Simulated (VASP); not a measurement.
# SnW (Fm-3m) in VASP: notebook

The runs below take SnW through single point, with PBEsol.

Program: VASP 6.6.1. These are calculated values, not measurements. Logs are shortened: lines on timing, memory, paths and dates and some standing lists are left out, and cuts for length are marked.

### Step 1. The cell of the first run

Symmetry: Fm-3m, No. 225, cubic system. Conventional cell: a = 5.491 Å, b = 5.491 Å, c = 5.491 Å, α = 90.00°, β = 90.00°, γ = 90.00°. W (site symmetry m-3m) has 6 Sn at 2.75 Å within 3.6 Å. Within 3.6 Å of Sn (site symmetry m-3m) lie 6 W at 2.75 Å.

### Step 2. Single point, PBEsol

The input, INCAR:

```
SYSTEM = SnW
PREC = Accurate
ENCUT = 500
EDIFF = 1E-6
ISMEAR = 0
SIGMA = 0.05
LREAL = .FALSE.
LASPH = .TRUE.
NELM = 120
ALGO = Normal
ISIF = 2
LWAVE = .FALSE.
LCHARG = .FALSE.
GGA = PS
NBANDS = 21
GGA_COMPAT = .FALSE.
```

The input, KPOINTS:

```
regular mesh
0
G
  13 13 13
  0 0 0
```

The input, POSCAR:

```
SnW
1.0
    0.0000000000      2.7457003228      2.7457003228
    2.7457003228      0.0000000000      2.7457003228
    2.7457003228      2.7457003228      0.0000000000
W Sn
1 1
Direct
    0.0000000000      0.0000000000      0.0000000000
    0.5000000000      0.5000000000      0.5000000000
```

Potentials or basis: VASP PAW PBE potentials, release 64 (W_sv, Sn_d).

On the command line:

```bash
$ cat potpaw_PBE.64/W_sv/POTCAR potpaw_PBE.64/Sn_d/POTCAR > POTCAR
$ mpirun -np 1 vasp_std > vasp.out
```

OUTCAR:

```text
SYSTEM = SnW
   PREC = Accurate
   ENCUT = 500
   EDIFF = 1E-6
   ISMEAR = 0
   LREAL = .FALSE.
   LASPH = .TRUE.
   NELM = 120
   ISIF = 2
   GGA = PS

 ion  position               nearest neighbor table
   1  0.000  0.000  0.000-   2 2.75   2 2.75   2 2.75   2 2.75   2 2.75   2 2.75
   2  0.500  0.500  0.500-   1 2.75   1 2.75   1 2.75   1 2.75   1 2.75   1 2.75

  LATTYP: Found a face centered cubic cell.
 ALAT       =     5.4914006456

  Lattice vectors:

 A1 = (   0.0000000000,   2.7457003228,   2.7457003228)
 A2 = (   2.7457003228,   0.0000000000,   2.7457003228)
 A3 = (   2.7457003228,   2.7457003228,   0.0000000000)

Analysis of symmetry for initial positions (statically):
=====================================================================
 Subroutine PRICEL returns:
 Original cell was already a primitive cell.

 Routine SETGRP: Setting up the symmetry group for a
 face centered cubic supercell.

 Subroutine GETGRP returns: Found 48 space group operations
 (whereof 48 operations were pure point group operations)
 out of a pool of 48 trial point group operations.

The static configuration has the point symmetry O_h .

Analysis of symmetry for dynamics (positions and initial velocities):
=====================================================================
 Subroutine PRICEL returns:
 Original cell was already a primitive cell.

 Routine SETGRP: Setting up the symmetry group for a
 face centered cubic supercell.

 Subroutine GETGRP returns: Found 48 space group operations
 (whereof 48 operations were pure point group operations)
 out of a pool of 48 trial point group operations.

The dynamic configuration has the point symmetry O_h .

 Subroutine INISYM returns: Found 48 space group operations
 (whereof 48 operations are pure point group operations),
 and found     1 'primitive' translations

----------------------------------------------------------------------------------------

                                     Primitive cell

  volume of cell :      41.3990

  direct lattice vectors                    reciprocal lattice vectors
     0.000000000  2.745700323  2.745700323    -0.182102903  0.182102903  0.182102903
     2.745700323  0.000000000  2.745700323     0.182102903 -0.182102903  0.182102903
     2.745700323  2.745700323  0.000000000     0.182102903  0.182102903 -0.182102903

  length of vectors
     3.883006635  3.883006635  3.883006635     0.315411480  0.315411480  0.315411480

  position of ions in fractional coordinates (direct lattice)
     0.000000000  0.000000000  0.000000000
     0.500000000  0.500000000  0.500000000

  ion indices of the primitive-cell ions
   primitive index   ion index
                 1           1
                 2           2

----------------------------------------------------------------------------------------

 KPOINTS: regular mesh

Automatic generation of k-mesh.
 Grid dimensions read from file:
 generate k-points for:   13   13   13

 Generating k-lattice:

  Cartesian coordinates                     Fractional coordinates (reciprocal lattice)
    -0.014007916  0.014007916  0.014007916     0.076923077  0.000000000  0.000000000
     0.014007916 -0.014007916  0.014007916     0.000000000  0.076923077  0.000000000
     0.014007916  0.014007916 -0.014007916     0.000000000  0.000000000  0.076923077

  Length of vectors
     0.024262422  0.024262422  0.024262422

  Shift w.r.t. Gamma in fractional coordinates (k-lattice)
     0.000000000  0.000000000  0.000000000

 Subroutine IBZKPT returns following result:
 ===========================================

 Found     84 irreducible k-points:

 Following reciprocal coordinates:
            Coordinates               Weight
  0.000000  0.000000  0.000000      1.000000
  0.076923  0.000000  0.000000      8.000000
  0.153846  0.000000  0.000000      8.000000
  0.230769  0.000000  0.000000      8.000000
  0.307692  0.000000  0.000000      8.000000
  0.384615  0.000000  0.000000      8.000000
[... 16 lines left out ...]
  0.384615  0.153846  0.000000     24.000000
  0.461538  0.153846  0.000000     24.000000
 [... further k-points ...]
   k-points           NKPTS =     84   k-points in BZ     NKDIM =     84   number of bands    NBANDS=     21
   number of dos      NEDOS =    301   number of ions     NIONS =      2
   total plane-waves  NPLWV =  21952
   dimension x,y,z NGX =    28 NGY =   28 NGZ =   28
   dimension x,y,z NGXF=    56 NGYF=   56 NGZF=   56
   ions per type =               1   1
   NGX,Y,Z   is equivalent  to a cutoff of  11.99, 11.99, 11.99 a.u.
   NGXF,Y,Z  is equivalent  to a cutoff of  23.98, 23.98, 23.98 a.u.
 SYSTEM =  SnW
   PREC   = accura    normal or accurate (medium, high low for compatibility)
   ISTART =      0    job   : 0-new  1-cont  2-samecut
   ICHARG =      2    charge: 1-file 2-atom 10-const
   ISPIN  =      1    spin polarized calculation?
   LNONCOLLINEAR =      F non collinear calculations
   LSORBIT =      F    spin-orbit coupling
   LASPH  =      T    aspherical Exc in radial PAW
   ENCUT  =  500.0 eV  36.75 Ry    6.06 a.u.   7.08  7.08  7.08*2*pi/ulx,y,z
   NELM   =    120;   NELMIN=  2; NELMDL= -5     # of ELM steps
   EDIFF  = 0.1E-05   stopping-criterion for ELM
   LREAL  =      F    real-space projection
   EDIFFG = 0.1E-04   stopping-criterion for IOM
   NSW    =      0    number of steps for IOM
   IBRION =     -1    ionic relax: 0-MD 1-quasi-New 2-CG
   NFREE  =      0    steps in history (QN), initial steepest desc. (CG)
   ISIF   =      2    stress and relaxation
   ISYM   =      2    0-nonsym 1-usesym 2-fastsym
   POTIM  = 0.5000    time-step for ionic-motion
   TEBEG  =    0.0;   TEEND  =   0.0 temperature during run
   PSTRESS=    0.0 pullay stress
   NELECT =      28.0000    total number of electrons
   NUPDOWN=      -1.0000    fix difference up-down
   EMIN   =  10.00;   EMAX   =-10.00  energy-range for DOS
   EFERMI =   0.00;   METHOD = LEGACY
   ISMEAR =     0;   SIGMA  =   0.05  broadening in eV -4-tet -1-fermi 0-gaus
   EFERMI_NEDOS =   21; number of points for ismear=-14 and -15
   IALGO  =     38    algorithm
   IMIX   =      4    mixing-type and parameters
     AMIX     =   0.40;   BMIX     =  1.00
     AMIX_MAG =   1.60;   BMIX_MAG =  1.00
  volume/ion in A,a.u.               =      20.70       139.69
  Fermi-wavevector in a.u.,A,eV,Ry     =   1.437025  2.715584 28.096593  2.065041
  Thomas-Fermi vector in A             =   2.556149
   LORBIT       =      0    0 simple, 1 ext, 2 COOP (PROOUT), +10 PAW based schemes
   GGA     = PS    functional components
   LHFCALC =     F    Hartree Fock is set to
   AEXX    =    0.0000 exact exchange contribution
   IVDW    =     0    specifies the selected vdW correction
   LEPSILON=     F    determine dielectric tensor
   LRPA    =     F    only Hartree local field effects (RPA)
 non-spin polarized calculation
 Gauss-broadening in eV      SIGMA  =   0.05
  energy-cutoff  :      500.00
  volume of cell :       41.40
 maximum number of plane-waves:      1067
   NGX = 15   NGY = 15   NGZ = 15

 number of electron      28.0000011 magnetization

 Free energy of the ion-electron system (eV)
  ---------------------------------------------------
  ext. energy  EPLUGINS =         0.00000000
  ---------------------------------------------------
  free energy    TOTEN  =       -15.23752296 eV

  energy without entropy =      -15.23410990  energy(sigma->0) =      -15.23581643

 E-fermi :   9.4520     XC(G=0): -11.9672

 val. band max:        9.4268375378   @ k =  -0.4615   0.4615   0.0769
 cond. band min:       9.4537361913   @ k =  -0.3846   0.0769   0.0000
 fundamental gap:      0.0268986535
 Fermi energy:         9.4520220096

 k-point     1 :       0.0000    0.0000    0.0000
  band No.  band energies     occupation
      1     -64.8242      2.00000
      2     -29.0267      2.00000
      3     -29.0267      2.00000
      4     -29.0267      2.00000
      5     -11.6509      2.00000
      6     -11.6509      2.00000
[... 13 lines left out ...]
     20      17.7141      0.00000
     21      21.7096      0.00000

 k-point     2 :       0.0769    0.0000    0.0000
  band No.  band energies     occupation
      1     -64.8241      2.00000
      2     -29.0294      2.00000
      3     -29.0273      2.00000
      4     -29.0273      2.00000
      5     -11.6469      2.00000
      6     -11.6469      2.00000
[... 13 lines left out ...]
     20      18.2288      0.00000
     21      20.7981      0.00000

 k-point     3 :       0.1538    0.0000    0.0000
  band No.  band energies     occupation
      1     -64.8239      2.00000
      2     -29.0371      2.00000
      3     -29.0292      2.00000
      4     -29.0292      2.00000
      5     -11.6360      2.00000
      6     -11.6360      2.00000
[... 13 lines left out ...]
     20      18.9288      0.00000
     21      20.1592      0.00000

 k-point     4 :       0.2308    0.0000    0.0000
  band No.  band energies     occupation
      1     -64.8236      2.00000
      2     -29.0478      2.00000
      3     -29.0319      2.00000
      4     -29.0319      2.00000
      5     -11.6209      2.00000
      6     -11.6209      2.00000
[... 13 lines left out ...]
     20      19.1893      0.00000
     21      19.4192      0.00000

 k-point     5 :       0.3077    0.0000    0.0000
  band No.  band energies     occupation
      1     -64.8234      2.00000
      2     -29.0592      2.00000
      3     -29.0347      2.00000
      4     -29.0347      2.00000
      5     -11.6052      2.00000
      6     -11.6052      2.00000
[... 13 lines left out ...]
     20      18.5435      0.00000
     21      18.5435      0.00000
[... 382 lines left out ...]
     20      17.8035      0.00000
     21      20.2191      0.00000

 k-point    22 :       0.3077    0.1538    0.0000
  band No.  band energies     occupation
      1     -64.8234      2.00000
      2     -29.0540      2.00000
      3     -29.0358      2.00000
      4     -29.0351      2.00000
      5     -11.6263      2.00000
      6     -11.6068      2.00000
[... 13 lines left out ...]
     20      17.9110      0.00000
     21      20.0557      0.00000

 k-point    23 :       0.3846    0.1538    0.0000
  band No.  band energies     occupation
      1     -64.8232      2.00000
      2     -29.0622      2.00000
      3     -29.0392      2.00000
      4     -29.0375      2.00000
      5     -11.6117      2.00000
      6     -11.6005      2.00000
[... 13 lines left out ...]
     20      18.0235      0.00000
     21      19.8551      0.00000

 k-point    24 :       0.4615    0.1538    0.0000
  band No.  band energies     occupation
      1     -64.8230      2.00000
      2     -29.0682      2.00000
      3     -29.0420      2.00000
      4     -29.0392      2.00000
      5     -11.5981      2.00000
      6     -11.5976      2.00000
[... 13 lines left out ...]
     20      18.7373      0.00000
     21      19.7935      0.00000

 [... further k-points ...]

------------------------ aborting loop because EDIFF is reached ----------------------------------------

  FORCE on cell =-STRESS in cart. coord.  units (eV):
  Direction    XX          YY          ZZ          XY          YZ          ZX
  --------------------------------------------------------------------------------------
  -------------------------------------------------------------------------------------
  Total       -0.3150179     -0.3150179     -0.3150179      0.0000000     -0.0000000      0.0000000
  in kB      -12.1914815    -12.1914815    -12.1914815      0.0000000     -0.0000000      0.0000000
  external PRESSURE =     -12.1914815 kB  Pullay stress =       0.0000000 kB

 VOLUME and BASIS-vectors are now :
 -----------------------------------------------------------------------------
  energy-cutoff  :      500.00
  volume of cell :       41.40
      direct lattice vectors                 reciprocal lattice vectors
     0.000000000  2.745700323  2.745700323    -0.182102903  0.182102903  0.182102903
     2.745700323  0.000000000  2.745700323     0.182102903 -0.182102903  0.182102903
     2.745700323  2.745700323  0.000000000     0.182102903  0.182102903 -0.182102903

 POSITION                                       TOTAL-FORCE (eV/Angst)
 -----------------------------------------------------------------------------------
      0.00000      0.00000      0.00000         0.000000     -0.000000      0.000000
      2.74570      2.74570      2.74570        -0.000000      0.000000     -0.000000
 -----------------------------------------------------------------------------------
    total drift:                                0.000000      0.000000      0.000000

  FREE ENERGIE OF THE ION-ELECTRON SYSTEM (eV)
  ---------------------------------------------------
  free  energy   TOTEN  =       -15.2375229615 eV

  energy  without entropy=      -15.2341098986  energy(sigma->0) =      -15.23581643
```

Wall time 53 s (1 thread of Intel Xeon 8481C, shared host); peak memory 0.21 GiB.

Results:

- Free energy: -15.2375 eV
- Pressure: -1.2 GPa
- Band gap on the k mesh: zero (bands 14 and 15 overlap by 1.15 eV)

Levels at points of the mesh, in eV from the Fermi level:
| k point | band 11 | band 12 | band 13 | band 14 | band 15 | band 16 | band 17 | band 18 |
| --- | --- | --- | --- | --- | --- | --- | --- | --- |
| (0.00, 0.00, 0.00) | -1.19 | -1.19 | -1.19 | -0.49 | -0.49 | 3.13 | 3.13 | 3.13 |

Caveat: the PAW data sets were made with another functional, which shifts forces and pressure a little; spin-orbit coupling is left out, which moves the levels of the heavy elements.

[end of part 1 of 2]

The gap in the log of VASP goes by the Fermi energy; the results here count the filled bands.